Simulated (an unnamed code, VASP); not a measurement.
## One calculation of SnO2, two programs

```
Sn O
1.0
     1.73609    1.00233    5.21432
    -1.73609    1.00233    5.21432
     0.00000   -2.00466    5.21432
Sn O
1 2
Direct
  0.20594 0.20594 0.20594
  0.49433 0.49433 0.49433
  0.32503 0.32503 0.32503
```

Alike in both runs: functional PBE; dispersion D3(BJ); k mesh 6 × 6 × 6; occupations gaussian, width 0.1 eV; no spin polarisation.

The unnamed code relaxed the structure, and its values are those at the end. VASP's run is a single point on that final structure, the one shown.

|  | VASP | unnamed code |
| --- | --- | --- |
| version | VASP 6.6.1 | unnamed code |
| potentials or method | VASP PAW PBE potentials, release 64 (Sn_d, O) | scalar-relativistic, plane waves, PAW |
| plane-wave cutoff (eV) | 520 | 420 |
| valence electrons in the cell | 26 | 26 |

The unnamed code gave:

- gap on the k mesh at the Fermi level (eV): none
- pressure (GPa): -0.3
- rms of the force components (eV/Å): 0.012

Task: Which values does VASP return?

Result: gap on the k mesh at the Fermi level (eV): none; pressure (GPa): 0.1; rms of the force components (eV/Å): 0.077.

A gap of «none» marks a metal or a gap that the smearing closes.

How long it took:

- unnamed code: 39 s of wall time on 1 thread of an AMD EPYC (Zen 3), started by `dft run input.yaml --threads 1 --pin off --max-ram 2560MiB --backend cpu --events-out ev --progress --plain --runs-dir out`.

Each time is that of a single run on a shared host, so it is rough. The unnamed code's time covers its whole relaxation, of 7 steps. The unnamed code was a development build. These times show the scale of the cost.
